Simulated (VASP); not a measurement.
Set up this calculation in VASP 6.6.1, as the native input.

```yaml
Task: single point
Functional: PBE
Potentials_or_basis: VASP PAW PBE potentials, release 64 (Ag, B)
Cutoff: 520 eV
k_mesh: 24 × 24 × 14
Occupations: gaussian, width 0.1 eV
Spin: no spin polarisation
Dipole_correction: no
Further_INCAR_settings: ALGO = Normal; EDIFF = 1e-07; NBANDS = 14
```

The structure of AgB lies in POSCAR:

```
AgB
1.0
    2.8036369128      0.0000000000      0.0000000000
   -1.4018184564      2.4280207895      0.0000000000
    0.0000000000      0.0000000000      4.3121071822
Ag B
1 1
Direct
    0.0000000000      0.0000000000      0.0000000000
    0.0000000000      0.0000000000      0.5000000000
```

The cell was generated, and may not be a known phase.

These files were run (other wordings do the same):

INCAR

```
SYSTEM = AgB
ALGO = Normal ; EDIFF = 1E-7
ENCUT = 520 ; GGA = PE
ISIF = 2 ; ISMEAR = 0
LASPH = .True. ; LCHARG = .True.
LELF = .True. ; LREAL = .False.
LVHAR = .True. ; LWAVE = .False.
NBANDS = 14 ; NELM = 100
PREC = Accurate ; SIGMA = 0.1
```

KPOINTS

```
k-points
0
Gamma
  24 24 14
  0 0 0
```

Potentials or basis: VASP PAW PBE potentials, release 64 (Ag, B).

Launch:

```console
$ cat potpaw_PBE.64/Ag/POTCAR potpaw_PBE.64/B/POTCAR > POTCAR
$ mpirun -np 1 vasp_std > vasp.out
```

It gave:

```yaml
Pressure: -0.2 GPa
Band_gap_on_the_k_mesh: zero (bands 7 and 8 overlap by 1.41 eV)
```

Run time: 110 s on 1 thread of Intel(R) Xeon(R) Platinum 8488C (Sapphire Rapids), on a shared host, peak memory 0.32 GiB.
